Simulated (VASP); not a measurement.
Crystal: WS3.

```
W S
1.0
    -2.83179    2.83179    2.83179
     2.83179   -2.83179    2.83179
     2.83179    2.83179   -2.83179
W S
1 3
Direct
  0.00000 0.00000 0.00000
  0.00000 0.50000 0.50000
  0.50000 0.00000 0.50000
  0.50000 0.50000 0.00000
```

The cell was generated, and may not be a known phase.

```yaml
Program: VASP 6.6.1
Task: relaxation of cell and atoms
Functional: PBE
Potentials_or_basis: VASP PAW PBE potentials, release 64 (W_sv, S)
Cutoff: 500 eV
k_mesh: 4 × 4 × 4
Occupations: gaussian, width 0.15 eV
Spin: no spin polarisation
```

At the start: pressure -20.8 GPa; volume 22.71 Å³/atom.

Question: Where does the relaxation end?

Answer: Over 3 steps the energy falls by 658.0 meV/atom and the volume is 15.59 Å³/atom (-31.3 %); space group Im-3m (No. 229, to 0.1 Å) before and after.

The path:
```
step  energy change (eV)  largest force (eV/Å)  pressure (GPa)  volume (Å³)
   1              0.0000                0.0000          -20.77        90.83
   2             -2.4461                0.0000           13.02        57.37
   3             -2.6322                0.0000           -0.12        62.37
```

Final structure:
```
W S
1.0
    -2.49827    2.49827    2.49827
     2.49827   -2.49827    2.49827
     2.49827    2.49827   -2.49827
W S
1 3
Cartesian
  0.0000 0.0000 0.0000
  2.4983 0.0000 0.0000
  0.0000 2.4983 0.0000
  0.0000 0.0000 2.4983
```

Caveat: the k points lie up to 0.44 Å⁻¹ apart in the final cell; the volume moved by over 15 % at a fixed basis, so the end points are rough.

The PBE cell relaxation behind this (4 atoms in its input) took 40 s of wall time on one MPI rank of Intel Xeon 8481C. The command was `mpirun -np 1 vasp_std > vasp.out`. The host was shared, so the time is rough.
